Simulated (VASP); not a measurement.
# Cr2CuO4 (I4_1/amd) in VASP: single point with PBEsol+U

Aim: the single point of Cr2CuO4 with PBEsol+U.

All numbers are computed with VASP 6.6.1; they aren't measurements. Logs are shortened: lines on timing, memory, paths and dates and some standing lists are left out, and cuts for length are marked.

## Step 1: The cell of the first run

Symmetry: I4_1/amd, No. 141, tetragonal system. Conventional cell: a = 6.032 Å, b = 6.032 Å, c = 7.786 Å, α = 90.00°, β = 90.00°, γ = 90.00°. Within 2.6 Å of Cu (site symmetry -4m2) lie 4 O at 1.96 Å. Cr (site symmetry 2/m) has 6 O at 1.97 to 2.00 Å within 2.6 Å. Within 2.6 Å of O (site symmetry m) lie 1 Cu at 1.96 Å and 3 Cr at 1.97 to 2.00 Å.

## Step 2: Single point, PBEsol+U

INCAR reads:

```
SYSTEM = Cr2CuO4
  ALGO = Normal
  EDIFF = 1E-7
  ENCUT = 520
  GGA = PS
  ISIF = 2
  ISMEAR = 1
  LASPH = .True.
  LCHARG = .False.
  LDAU = .True.
  LDAUJ = 0 0 0
  LDAUL = 2 2 -1
  LDAUPRINT = 1
  LDAUTYPE = 2
  LDAUU = 5.47 3.22 0
  LMAXMIX = 4
  LREAL = .False.
  LWAVE = .False.
  NBANDS = 72
  NELM = 150
  PREC = Accurate
  SIGMA = 0.0143
```

KPOINTS reads:

```
k-points
0
Gamma
  6 6 6
  0 0 0
```

POSCAR reads:

```
Cr2CuO4
1.0
   -3.0158242800      3.0158242800      3.8928178400
    3.0158242800     -3.0158242800      3.8928178400
    3.0158242800      3.0158242800     -3.8928178400
Cu Cr O
2 4 8
Direct
    0.1250000000      0.8750000000      0.2500000000
    0.8750000000      0.1250000000      0.7500000000
    0.0000000000      0.5000000000      0.5000000000
    0.5000000000      0.5000000000      0.5000000000
    0.5000000000      0.5000000000      0.0000000000
    0.5000000000      0.0000000000      0.0000000000
    0.7152000000      0.2480000000      0.4672000000
    0.2480000000      0.2808000000      0.5328000000
    0.2808000000      0.2480000000      0.0328000000
    0.2480000000      0.7152000000      0.9672000000
    0.2848000000      0.7520000000      0.5328000000
    0.7520000000      0.2848000000      0.0328000000
    0.7192000000      0.7520000000      0.9672000000
    0.7520000000      0.7192000000      0.4672000000
```

Potentials or basis: VASP PAW PBE potentials, release 64 (Cu, Cr_pv, O).

Started as:

```bash
$ cat potpaw_PBE.64/Cu/POTCAR potpaw_PBE.64/Cr_pv/POTCAR potpaw_PBE.64/O/POTCAR > POTCAR
$ mpirun -np 1 vasp_std > vasp.out
```

OUTCAR:

```text
SYSTEM = Cr2CuO4
   EDIFF = 1E-7
   ENCUT = 520
   GGA = PS
   ISIF = 2
   ISMEAR = 1
   LASPH = .True.
   LREAL = .False.
   NELM = 150
   PREC = Accurate

 ion  position               nearest neighbor table
   1  0.125  0.875  0.250-  10 1.96  11 1.96   8 1.96  13 1.96
   2  0.875  0.125  0.750-   7 1.96  12 1.96   9 1.96  14 1.96
   3  0.000  0.500  0.500-   7 1.97  11 1.97  10 2.00  12 2.00   8 2.00  14 2.00   4 2.89   6 2.89
                             4 2.89   6 2.89   5 3.02   5 3.02
   4  0.500  0.500  0.500-   8 1.97  14 1.97  13 2.00   9 2.00   7 2.00  11 2.00   3 2.89   5 2.89
                             5 2.89   3 2.89   6 3.02   6 3.02
   5  0.500  0.500  0.000-   9 1.97  13 1.97   8 2.00  14 2.00  10 2.00  12 2.00   4 2.89   6 2.89
                             4 2.89   6 2.89   3 3.02   3 3.02
   6  0.500  0.000  0.000-  10 1.97  12 1.97  11 2.00   7 2.00   9 2.00  13 2.00   3 2.89   5 2.89
                             5 2.89   3 2.89   4 3.02   4 3.02
   7  0.715  0.248  0.467-   2 1.96   3 1.97   6 2.00   4 2.00
   8  0.248  0.281  0.533-   1 1.96   4 1.97   3 2.00   5 2.00
   9  0.281  0.248  0.033-   2 1.96   5 1.97   6 2.00   4 2.00
  10  0.248  0.715  0.967-   1 1.96   6 1.97   3 2.00   5 2.00
  11  0.285  0.752  0.533-   1 1.96   3 1.97   6 2.00   4 2.00
  12  0.752  0.285  0.033-   2 1.96   6 1.97   3 2.00   5 2.00
  13  0.719  0.752  0.967-   1 1.96   5 1.97   6 2.00   4 2.00
  14  0.752  0.719  0.467-   2 1.96   4 1.97   3 2.00   5 2.00

  LATTYP: Found a body centered tetragonal cell.
 ALAT       =     6.0316485600
 C/A-ratio  =     1.2907973007

  Lattice vectors:

 A1 = (  -3.0158242800,   3.0158242800,   3.8928178400)
 A2 = (   3.0158242800,  -3.0158242800,   3.8928178400)
 A3 = (   3.0158242800,   3.0158242800,  -3.8928178400)

Analysis of symmetry for initial positions (statically):
=====================================================================
 Subroutine PRICEL returns:
 Original cell was already a primitive cell.

 Routine SETGRP: Setting up the symmetry group for a
 body centered tetragonal supercell.

 Subroutine GETGRP returns: Found 16 space group operations
 (whereof  4 operations were pure point group operations)
 out of a pool of 16 trial point group operations.

The static configuration has the point symmetry C_2h.
 The point group associated with its full space group is D_4h.

Analysis of symmetry for dynamics (positions and initial velocities):
=====================================================================
 Subroutine PRICEL returns:
 Original cell was already a primitive cell.

 Routine SETGRP: Setting up the symmetry group for a
 body centered tetragonal supercell.

 Subroutine GETGRP returns: Found 16 space group operations
 (whereof  4 operations were pure point group operations)
 out of a pool of 16 trial point group operations.

The dynamic configuration has the point symmetry C_2h.
 The point group associated with its full space group is D_4h.

 Subroutine INISYM returns: Found 16 space group operations
 (whereof  4 operations are pure point group operations),
 and found     1 'primitive' translations

----------------------------------------------------------------------------------------

                                     Primitive cell

  volume of cell :     141.6238

  direct lattice vectors                    reciprocal lattice vectors
    -3.015824280  3.015824280  3.892817840     0.000000000  0.165792153  0.128441664
     3.015824280 -3.015824280  3.892817840     0.165792153  0.000000000  0.128441664
     3.015824280  3.015824280 -3.892817840     0.165792153  0.165792153  0.000000000

  length of vectors
     5.774462998  5.774462998  5.774462998     0.209724340  0.209724340  0.234465511

[... 100 lines left out ...]
   LSORBIT =      F    spin-orbit coupling
   LASPH  =      T    aspherical Exc in radial PAW
   ENCUT  =  520.0 eV  38.22 Ry    6.18 a.u.  10.74 10.74 10.74*2*pi/ulx,y,z
   NELM   =    150;   NELMIN=  2; NELMDL= -5     # of ELM steps
   EDIFF  = 0.1E-06   stopping-criterion for ELM
   LREAL  =      F    real-space projection
   EDIFFG = 0.1E-05   stopping-criterion for IOM
   NSW    =      0    number of steps for IOM
   IBRION =     -1    ionic relax: 0-MD 1-quasi-New 2-CG
   NFREE  =      0    steps in history (QN), initial steepest desc. (CG)
   ISIF   =      2    stress and relaxation
   ISYM   =      2    0-nonsym 1-usesym 2-fastsym
   POTIM  = 0.5000    time-step for ionic-motion
   TEBEG  =    0.0;   TEEND  =   0.0 temperature during run
   PSTRESS=    0.0 pullay stress
   NELECT =     118.0000    total number of electrons
   NUPDOWN=      -1.0000    fix difference up-down
   EMIN   =  10.00;   EMAX   =-10.00  energy-range for DOS
   EFERMI =   0.00;   METHOD = LEGACY
   ISMEAR =     1;   SIGMA  =   0.01  broadening in eV -4-tet -1-fermi 0-gaus
   EFERMI_NEDOS =   21; number of points for ismear=-14 and -15
   IALGO  =     38    algorithm
   IMIX   =      4    mixing-type and parameters
     AMIX     =   0.40;   BMIX     =  1.00
     AMIX_MAG =   1.60;   BMIX_MAG =  1.00
  volume/ion in A,a.u.               =      10.12        68.27
  Fermi-wavevector in a.u.,A,eV,Ry     =   1.540483  2.911090 32.287802  2.373087
  Thomas-Fermi vector in A             =   2.646563
   LORBIT       =      0    0 simple, 1 ext, 2 COOP (PROOUT), +10 PAW based schemes
 LDA+U is selected, type is set to LDAUTYPE =  2
   angular momentum for each species LDAUL =     2    2   -1
   U (eV)           for each species LDAUU =   5.5  3.2  0.0
   J (eV)           for each species LDAUJ =   0.0  0.0  0.0
   GGA     = PS    functional components
   LHFCALC =     F    Hartree Fock is set to
   AEXX    =    0.0000 exact exchange contribution
   IVDW    =     0    specifies the selected vdW correction
   LEPSILON=     F    determine dielectric tensor
   LRPA    =     F    only Hartree local field effects (RPA)
 non-spin polarized calculation
 Methfessel and Paxton  Order N= 1 SIGMA  =   0.01
  energy-cutoff  :      520.00
  volume of cell :      141.62
 maximum number of plane-waves:      3827
 NGX is ok and might be reduce to    48
   NGX = 21   NGY = 21   NGZ = 21

atom =   1  type =  1  l = 2

 onsite density matrix

spin component  1
[... 182 lines left out ...]
  o =  0.2314  v = -0.7422 -0.6701 -0.0000  0.0000  0.0000  0.0000  0.0000  0.0000  0.0000  0.0000      0.0000  0.0000  0.0000  0.0000  0.0000  0.0000  0.0000  0.0000  0.0000  0.0000
  o =  0.2314  v =  0.0000  0.0000  0.0000  0.0000  0.0000 -0.7422 -0.6701 -0.0000  0.0000  0.0000      0.0000  0.0000  0.0000  0.0000  0.0000  0.0000  0.0000  0.0000  0.0000  0.0000
  o =  0.2384  v =  0.0000 -0.0000  0.4284  0.7070 -0.5627  0.0000  0.0000  0.0000  0.0000  0.0000      0.0000  0.0000  0.0000  0.0000  0.0000  0.0000  0.0000  0.0000  0.0000  0.0000
  o =  0.2384  v =  0.0000  0.0000  0.0000  0.0000  0.0000  0.0000 -0.0000  0.4284  0.7070 -0.5627      0.0000  0.0000  0.0000  0.0000  0.0000  0.0000  0.0000  0.0000  0.0000  0.0000
  o =  0.3685  v =  0.0000 -0.0000  0.9036 -0.3315  0.2715  0.0000  0.0000  0.0000  0.0000  0.0000      0.0000  0.0000  0.0000  0.0000  0.0000  0.0000  0.0000  0.0000  0.0000  0.0000
  o =  0.3685  v =  0.0000  0.0000  0.0000  0.0000  0.0000  0.0000 -0.0000  0.9036 -0.3315  0.2715      0.0000  0.0000  0.0000  0.0000  0.0000  0.0000  0.0000  0.0000  0.0000  0.0000
  o =  0.3719  v =  0.6701 -0.7422 -0.0000  0.0000  0.0000  0.0000  0.0000  0.0000  0.0000  0.0000      0.0000  0.0000  0.0000  0.0000  0.0000  0.0000  0.0000  0.0000  0.0000  0.0000
  o =  0.3719  v =  0.0000  0.0000  0.0000  0.0000  0.0000  0.6701 -0.7422 -0.0000  0.0000  0.0000      0.0000  0.0000  0.0000  0.0000  0.0000  0.0000  0.0000  0.0000  0.0000  0.0000
  o =  0.8288  v =  0.0000 -0.0000  0.0054 -0.6247 -0.7808  0.0000  0.0000  0.0000  0.0000  0.0000      0.0000  0.0000  0.0000  0.0000  0.0000  0.0000  0.0000  0.0000  0.0000  0.0000
  o =  0.8288  v =  0.0000  0.0000  0.0000  0.0000  0.0000  0.0000 -0.0000  0.0054 -0.6247 -0.7808      0.0000  0.0000  0.0000  0.0000  0.0000  0.0000  0.0000  0.0000  0.0000  0.0000

 number of electron     118.0000032 magnetization

 Free energy of the ion-electron system (eV)
  ---------------------------------------------------
  ext. energy  EPLUGINS =         0.00000000
  ---------------------------------------------------
  free energy    TOTEN  =       -92.91411783 eV

  energy without entropy =      -92.91401196  energy(sigma->0) =      -92.91408254

 E-fermi :   6.0537     XC(G=0): -12.1041

 val. band max:        6.0470286807   @ k =  -0.3333   0.1667  -0.0000
 cond. band min:       6.0543069463   @ k =   0.3333   0.1667   0.1667
 fundamental gap:      0.0072782656
 Fermi energy:         6.0537218735

 k-point     1 :       0.0000    0.0000    0.0000
  band No.  band energies     occupation
      1     -38.2949      2.00000
      2     -38.2883      2.00000
      3     -38.2625      2.00000
      4     -38.2625      2.00000
      5     -37.7488      2.00000
      6     -37.7303      2.00000
[... 1765 lines left out ...]
     70       8.8995      0.00000
     71       9.0666      0.00000

 [... further k-points ...]

 [bands above 71 left out]

------------------------ aborting loop because EDIFF is reached ----------------------------------------

  FORCE on cell =-STRESS in cart. coord.  units (eV):
  Direction    XX          YY          ZZ          XY          YZ          ZX
  --------------------------------------------------------------------------------------
  -------------------------------------------------------------------------------------
  Total       -9.1032496     -9.1032496    -11.4788041      0.0000000      0.0000000      0.0000000
  in kB     -102.9842699   -102.9842699   -129.8587102      0.0000000      0.0000000      0.0000000
  external PRESSURE =    -111.9424167 kB  Pullay stress =       0.0000000 kB

 VOLUME and BASIS-vectors are now :
 -----------------------------------------------------------------------------
  energy-cutoff  :      520.00
  volume of cell :      141.62
      direct lattice vectors                 reciprocal lattice vectors
    -3.015824280  3.015824280  3.892817840     0.000000000  0.165792153  0.128441664
     3.015824280 -3.015824280  3.892817840     0.165792153  0.000000000  0.128441664
     3.015824280  3.015824280 -3.892817840     0.165792153  0.165792153  0.000000000

 POSITION                                       TOTAL-FORCE (eV/Angst)
 -----------------------------------------------------------------------------------
      3.01582     -1.50791      2.91961         0.000000     -0.000000      0.000000
      0.00000      4.52374      0.97320         0.000000     -0.000000      0.000000
      3.01582      0.00000      0.00000         0.000000     -0.000000      0.000000
      1.50791      1.50791      1.94641         0.000000     -0.000000      0.000000
      0.00000      0.00000      3.89282         0.000000     -0.000000      0.000000
     -1.50791      1.50791      1.94641         0.000000     -0.000000      0.000000
     -0.00000      2.81799      1.93084         0.000000     -0.239387      0.749726
      1.70575      1.50791     -0.01557         0.239387      0.000000      0.749726
     -0.00000      0.19784      1.93084         0.000000      0.239387      0.749726
      4.32590      1.50791     -0.01557        -0.239387      0.000000      0.749726
      3.01582      0.19784      1.96198         0.000000      0.239387     -0.749726
     -1.31007      1.50791      3.90839         0.239387     -0.000000     -0.749726
      3.01582      2.81799      1.96198        -0.000000     -0.239387     -0.749726
      1.31007      1.50791      3.90839        -0.239387     -0.000000     -0.749726
 -----------------------------------------------------------------------------------
    total drift:                                0.000000      0.000000     -0.000000

  FREE ENERGIE OF THE ION-ELECTRON SYSTEM (eV)
  ---------------------------------------------------
  free  energy   TOTEN  =       -92.9141178325 eV

  energy  without entropy=      -92.9140119552  energy(sigma->0) =      -92.91408254
```

It took 47 min on 1 thread of AMD EPYC 7R43 (Zen 3), shared host; peak memory 0.41 GiB.

Results:

```yaml
Free_energy: -92.9141 eV
Pressure: -11.2 GPa
Largest_force: 0.787 eV/Å
Band_gap_on_the_k_mesh: zero (band 59 reaches 6.41 eV, above the bottom of band 60 at 5.64 eV)
```

Forces on the atoms (eV/Å):
```
Cu   0.000  0.000  0.000
Cu   0.000  0.000  0.000
Cr   0.000  0.000  0.000
Cr   0.000  0.000  0.000
Cr   0.000  0.000  0.000
Cr   0.000  0.000  0.000
O    0.000 -0.239  0.750
O    0.239  0.000  0.750
O    0.000  0.239  0.750
O   -0.239  0.000  0.750
O    0.000  0.239 -0.750
O    0.239  0.000 -0.750
O    0.000 -0.239 -0.750
O   -0.239  0.000 -0.750
```

Levels at points of the mesh, in eV from the Fermi level:
```tsv
k point	band 57	band 58	band 59	band 60	band 61	band 62
(0.00, 0.00, 0.00)	-0.62	-0.57	-0.45	-0.41	0.39	0.39
(0.50, 0.00, 0.00)	-0.36	-0.23	-0.16	0.13	0.55	0.56
(0.50, 0.50, 0.00)	-0.11	-0.11	0.10	0.10	0.30	0.30
(0.50, 0.50, 0.50)	-0.28	-0.28	0.35	0.35	0.65	0.65
```

Eigenvalues of the final occupation matrices:
```
    site  spin  trace               eigenvalues
site 1 d     1   4.72  0.90 0.95 0.95 0.96 0.96
site 1 d     2   4.72  0.90 0.95 0.95 0.96 0.96
site 2 d     1   4.72  0.90 0.95 0.95 0.96 0.96
site 2 d     2   4.72  0.90 0.95 0.95 0.96 0.96
site 3 d     1   2.04  0.23 0.24 0.37 0.37 0.83
site 3 d     2   2.04  0.23 0.24 0.37 0.37 0.83
site 4 d     1   2.04  0.23 0.24 0.37 0.37 0.83
site 4 d     2   2.04  0.23 0.24 0.37 0.37 0.83
site 5 d     1   2.04  0.23 0.24 0.37 0.37 0.83
site 5 d     2   2.04  0.23 0.24 0.37 0.37 0.83
site 6 d     1   2.04  0.23 0.24 0.37 0.37 0.83
site 6 d     2   2.04  0.23 0.24 0.37 0.37 0.83
```

Caveat: the PAW data sets were made with another functional, which shifts forces and pressure a little; the run has no spin polarisation; U without spin polarisation on a metal has little footing.
